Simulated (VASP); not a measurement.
# BN (zinc blende type) in VASP: settings compared

Aim: see how the results for BN (zinc blende type) move with the level of theory and the settings. Levels: PBE, HSE06, r2SCAN. Tasks: single point.

All numbers are computed with VASP 6.6.1; they aren't measurements. Logs are shortened: lines on timing, memory, paths and dates and some standing lists are left out, and cuts for length are marked.

### 1 The cell of the first run

It takes space group Imm2 (No. 44, orthorhombic). The conventional cell has a = 2.567 Å, b = 2.567 Å, c = 3.630 Å, α = 90.00°, β = 90.00°, γ = 90.00°. Within 2.1 Å of B (site symmetry mm2) lie 4 N at 1.56 to 1.58 Å. Within 2.1 Å of N (site symmetry mm2) lie 4 B at 1.56 to 1.58 Å.

### 2 Single point, PBE

INCAR

```
SYSTEM = BN
  PREC = Accurate
  ENCUT = 600
  EDIFF = 1E-6
  ISMEAR = -1
  SIGMA = 0.1
  LREAL = .False.
  LASPH = .True.
  NELM = 120
  ALGO = Normal
  ISIF = 2
  LWAVE = .False.
  LCHARG = .False.
  GGA = PE
  NBANDS = 11
  GGA_COMPAT = .False.
```

KPOINTS

```
Automatic mesh
0
Gamma
  8 8 8
  0 0 0
```

POSCAR

```
BN
1.0
    0.0000000000      1.8150000000      1.8150000000
    1.8150000000      0.0000000000      1.8150000000
    1.8150000000      1.8150000000      0.0000000000
B N
1 1
Direct
   -0.0055096419      0.0055096419      0.0055096419
    0.2500000000      0.2500000000      0.2500000000
```

Potentials or basis: VASP PAW PBE potentials, release 64 (B, N).

Launch:

```sh
> cat potpaw_PBE.64/B/POTCAR potpaw_PBE.64/N/POTCAR > POTCAR
> mpirun -np 1 vasp_std > vasp.out
```

OUTCAR:

```text
SYSTEM = BN
   PREC = Accurate
   ENCUT = 600
   EDIFF = 1E-6
   ISMEAR = -1
   LREAL = .False.
   LASPH = .True.
   NELM = 120
   ISIF = 2
   GGA = PE

 ion  position               nearest neighbor table
   1  0.994  0.006  0.006-   2 1.56   2 1.56   2 1.58   2 1.58
   2  0.250  0.250  0.250-   1 1.56   1 1.56   1 1.58   1 1.58

  LATTYP: Found a face centered cubic cell.
 ALAT       =     3.6300000000

  Lattice vectors:

 A1 = (   0.0000000000,   1.8150000000,   1.8150000000)
 A2 = (   1.8150000000,   0.0000000000,   1.8150000000)
 A3 = (   1.8150000000,   1.8150000000,   0.0000000000)

Analysis of symmetry for initial positions (statically):
=====================================================================
 Subroutine PRICEL returns:
 Original cell was already a primitive cell.

 Routine SETGRP: Setting up the symmetry group for a
 face centered cubic supercell.

 Subroutine GETGRP returns: Found  4 space group operations
 (whereof  4 operations were pure point group operations)
 out of a pool of 48 trial point group operations.

The static configuration has the point symmetry C_2v.

Analysis of symmetry for dynamics (positions and initial velocities):
=====================================================================
 Subroutine PRICEL returns:
 Original cell was already a primitive cell.

 Routine SETGRP: Setting up the symmetry group for a
 face centered cubic supercell.

 Subroutine GETGRP returns: Found  4 space group operations
 (whereof  4 operations were pure point group operations)
 out of a pool of 48 trial point group operations.

The dynamic configuration has the point symmetry C_2v.

 Subroutine INISYM returns: Found  4 space group operations
 (whereof  4 operations are pure point group operations),
 and found     1 'primitive' translations

----------------------------------------------------------------------------------------

                                     Primitive cell

  volume of cell :      11.9580

  direct lattice vectors                    reciprocal lattice vectors
     0.000000000  1.815000000  1.815000000    -0.275482094  0.275482094  0.275482094
     1.815000000  0.000000000  1.815000000     0.275482094 -0.275482094  0.275482094
     1.815000000  1.815000000  0.000000000     0.275482094  0.275482094 -0.275482094

[... 87 lines left out ...]
   IBRION =     -1    ionic relax: 0-MD 1-quasi-New 2-CG
   NFREE  =      0    steps in history (QN), initial steepest desc. (CG)
   ISIF   =      2    stress and relaxation
   ISYM   =      2    0-nonsym 1-usesym 2-fastsym
   POTIM  = 0.5000    time-step for ionic-motion
   TEBEG  =    0.0;   TEEND  =   0.0 temperature during run
   PSTRESS=    0.0 pullay stress
   NELECT =       8.0000    total number of electrons
   NUPDOWN=      -1.0000    fix difference up-down
   EMIN   =  10.00;   EMAX   =-10.00  energy-range for DOS
   EFERMI =   0.00;   METHOD = LEGACY
   ISMEAR =    -1;   SIGMA  =   0.10  broadening in eV -4-tet -1-fermi 0-gaus
   EFERMI_NEDOS =   21; number of points for ismear=-14 and -15
   IALGO  =     38    algorithm
   IMIX   =      4    mixing-type and parameters
     AMIX     =   0.40;   BMIX     =  1.00
     AMIX_MAG =   1.60;   BMIX_MAG =  1.00
  volume/ion in A,a.u.               =       5.98        40.35
  Fermi-wavevector in a.u.,A,eV,Ry     =   1.431808  2.705725 27.892963  2.050075
  Thomas-Fermi vector in A             =   2.551504
   LORBIT       =      0    0 simple, 1 ext, 2 COOP (PROOUT), +10 PAW based schemes
   GGA     = PE    functional components
   LHFCALC =     F    Hartree Fock is set to
   AEXX    =    0.0000 exact exchange contribution
   IVDW    =     0    specifies the selected vdW correction
   LEPSILON=     F    determine dielectric tensor
   LRPA    =     F    only Hartree local field effects (RPA)
 non-spin polarized calculation
  energy-cutoff  :      600.00
  volume of cell :       11.96
 maximum number of plane-waves:       415
 NGX is ok and might be reduce to    24

 number of electron       8.0000000 magnetization

 Free energy of the ion-electron system (eV)
  ---------------------------------------------------
  ext. energy  EPLUGINS =         0.00000000
  ---------------------------------------------------
  free energy    TOTEN  =       -17.44948958 eV

  energy without entropy =      -17.44948958  energy(sigma->0) =      -17.44948958

 E-fermi :   9.2310     XC(G=0): -12.7609

 val. band max:        7.4244193839   @ k =   0.0000   0.0000   0.0000
 cond. band min:      11.6914771915   @ k =   0.5000   0.5000   0.0000
 fundamental gap:      4.2670578075
 Fermi energy:         9.2310152347

 k-point     1 :       0.0000    0.0000    0.0000
  band No.  band energies     occupation
      1     -12.8401      2.00000
      2       7.0681      2.00000
      3       7.2540      2.00000
      4       7.4244      2.00000
      5      15.8719      0.00000
      6      16.0037      0.00000
      7      16.1637      0.00000
      8      17.4013      0.00000
      9      31.7661      0.00000
     10      34.8651      0.00000
     11      34.8658      0.00000
[... 309 lines left out ...]
 k-point    24 :      -0.3750    0.1250    0.0000
  band No.  band energies     occupation
      1      -8.9822      2.00000
      2      -2.2141      2.00000
      3       3.9625      2.00000
      4       5.2392      2.00000
      5      17.2379      0.00000
      6      18.3590      0.00000
      7      18.7003      0.00000
      8      22.4608      0.00000
      9      29.2499      0.00000
     10      31.1441      0.00000
     11      33.8507      0.00000

 [... further k-points ...]

------------------------ aborting loop because EDIFF is reached ----------------------------------------

  FORCE on cell =-STRESS in cart. coord.  units (eV):
  Direction    XX          YY          ZZ          XY          YZ          ZX
  --------------------------------------------------------------------------------------
  -------------------------------------------------------------------------------------
  Total       -0.1178332     -0.1141842     -0.1141842      0.0000000      0.0252519      0.0000000
  in kB      -15.7876866    -15.2987799    -15.2987799      0.0000000      3.3833308      0.0000000
  external PRESSURE =     -15.4617488 kB  Pullay stress =       0.0000000 kB

 VOLUME and BASIS-vectors are now :
 -----------------------------------------------------------------------------
  energy-cutoff  :      600.00
  volume of cell :       11.96
      direct lattice vectors                 reciprocal lattice vectors
     0.000000000  1.815000000  1.815000000    -0.275482094  0.275482094  0.275482094
     1.815000000  0.000000000  1.815000000     0.275482094 -0.275482094  0.275482094
     1.815000000  1.815000000  0.000000000     0.275482094  0.275482094 -0.275482094

 POSITION                                       TOTAL-FORCE (eV/Angst)
 -----------------------------------------------------------------------------------
      0.02000      1.81500      1.81500        -0.470246      0.000000      0.000000
      0.90750      0.90750      0.90750         0.470246      0.000000      0.000000
 -----------------------------------------------------------------------------------
    total drift:                               -0.000003     -0.000000     -0.000000

  FREE ENERGIE OF THE ION-ELECTRON SYSTEM (eV)
  ---------------------------------------------------
  free  energy   TOTEN  =       -17.4494895787 eV

  energy  without entropy=      -17.4494895785  energy(sigma->0) =      -17.44948958
```

stdout:

```text
POSCAR found type information on POSCAR B N
 POSCAR found :  2 types and       2 ions
 scaLAPACK will be used
 LDA part: xc-table for (Slater+PW92), standard interpolation
 POSCAR, INCAR and KPOINTS ok, starting setup
 FFT: planning ... GRIDC
 FFT: planning ... GRID_SOFT
 FFT: planning ... GRID
 WAVECAR not read
 entering main loop
```

Run time: 8.3 s. Hardware: 1 thread of Intel Xeon (Emerald Rapids), shared host; peak memory 0.14 GiB.

Results:

| Property | Result |
| --- | --- |
| Free energy | -17.4495 eV |
| Pressure | -1.5 GPa |
| Largest force | 0.470 eV/Å |
| Band gap on the k mesh | 4.27 eV (least direct gap 8.45 eV) |

Forces on the atoms (eV/Å):
```
B   -0.470  0.000  0.000
N    0.470  0.000  0.000
```

Stress tensor (GPa, compression positive):
```
-1.58  0.00  0.00
 0.00 -1.53  0.34
 0.00  0.34 -1.53
```

A k mesh can miss the band edges.

### 3 Single point, HSE06

POSCAR, as its differences from that of step 2:

```diff
@@ -8,3 +8,3 @@
 Direct
-   -0.0055096419      0.0055096419      0.0055096419
+    0.0000000000      0.0000000000      0.0000000000
     0.2500000000      0.2500000000      0.2500000000
```

INCAR.step1

```
  PREC = Accurate
  ENCUT = 520
  EDIFF = 1E-5
  ISMEAR = -1
  SIGMA = 0.02
  LREAL = False
  LASPH = True
  NELM = 120
  ALGO = Normal
  ISIF = 2
  LWAVE = True
  LCHARG = False
  GGA = PE
  NBANDS = 11
  GGA_COMPAT = False
```

INCAR.step2

```
  PREC = Accurate
  ENCUT = 520
  EDIFF = 1E-6
  ISMEAR = -1
  SIGMA = 0.02
  LREAL = False
  LASPH = True
  NELM = 120
  ALGO = Normal
  ISIF = 2
  LWAVE = False
  LCHARG = False
  GGA = PE
  LHFCALC = True
  HFSCREEN = 0.2079
  PRECFOCK = Normal
  ISTART = 1
  NBANDS = 11
  GGA_COMPAT = False
```

KPOINTS

```
Automatic mesh
0
Gamma
  4 4 4
```

Potentials or basis: VASP PAW PBE potentials, release 64 (B, N).

Launch:

```sh
> cat potpaw_PBE.64/B/POTCAR potpaw_PBE.64/N/POTCAR > POTCAR
> cp INCAR.step1 INCAR
> mpirun -np 1 vasp_std > vasp.out
> cp INCAR.step2 INCAR
> mpirun -np 1 vasp_std > vasp.out
```

It took 38 s on 1 thread of Intel Xeon (Emerald Rapids), shared host; peak memory 0.22 GiB.

It converged, with:

| Item | Value |
| --- | --- |
| Free energy | -20.2562 eV |
| Pressure | -9.9 GPa |
| Band gap on the k mesh | 5.78 eV (least direct gap 10.50 eV) |

Levels at points of the mesh, in eV from the valence-band top:
| k point | band 2 | band 3 | band 4 | band 5 | band 6 | band 7 |
| --- | --- | --- | --- | --- | --- | --- |
| (0.00, 0.00, 0.00) | 0.00 | 0.00 | 0.00 | 10.50 | 10.50 | 10.50 |
| (0.50, 0.00, 0.00) | -11.50 | -2.08 | -2.08 | 11.70 | 12.45 | 12.45 |
| (0.50, 0.50, 0.00) | -9.67 | -5.25 | -5.25 | 5.78 | 10.67 | 20.27 |

Caveat: the k points lie up to 0.75 Å⁻¹ apart; the PAW data sets were made with another functional, which shifts forces and pressure a little. A k mesh can miss the band edges.

(Continued in part 2 of 2.)
